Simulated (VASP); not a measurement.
Here is a VASP 6.6.1 calculation.

Contents of INCAR:

```
  PREC = Accurate
  ENCUT = 600
  EDIFF = 1E-6
  ISMEAR = 0
  SIGMA = 0.01
  LREAL = F
  LASPH = T
  NELM = 120
  ALGO = Normal
  ISIF = 2
  LWAVE = F
  LCHARG = F
  GGA = PE
  NBANDS = 11
  GGA_COMPAT = F
```

KPOINTS

```
Automatic mesh
0
Gamma
  10 10 10
```

The input POSCAR:

```
BN
1.0
    0.0000000000      1.7942351449      1.8201757874
    1.7942351449      0.0000000000      1.8201757874
    1.7942351449      1.7942351449      0.0000000000
B N
1 1
Direct
    0.0000000000      0.0000000000      0.0000000000
    0.2500000000      0.2500000000      0.2500000000
```

Potentials or basis: VASP PAW PBE potentials, release 64 (B, N).

Command:

```bash
$ cat potpaw_PBE.64/B/POTCAR potpaw_PBE.64/N/POTCAR > POTCAR
$ mpirun -np 1 vasp_std > vasp.out
```

Task: Predict the band gap on the k mesh.

Result: 4.34 eV (least direct gap 8.78 eV).

Task: Predict the pressure.

Result: 6.0 GPa.

Stress tensor (GPa, compression positive):
```
 9.07  0.00  0.00
 0.00  9.07  0.00
 0.00  0.00 -0.01
```

Caveat: the stress differs along the axes, from -0 to 9 GPa. A k mesh can miss the band edges.

Run time: the PBE single point behind this (2 atoms in its input) needed 9.6 s on one MPI rank of Intel Xeon 8481C. The host was shared with other jobs.
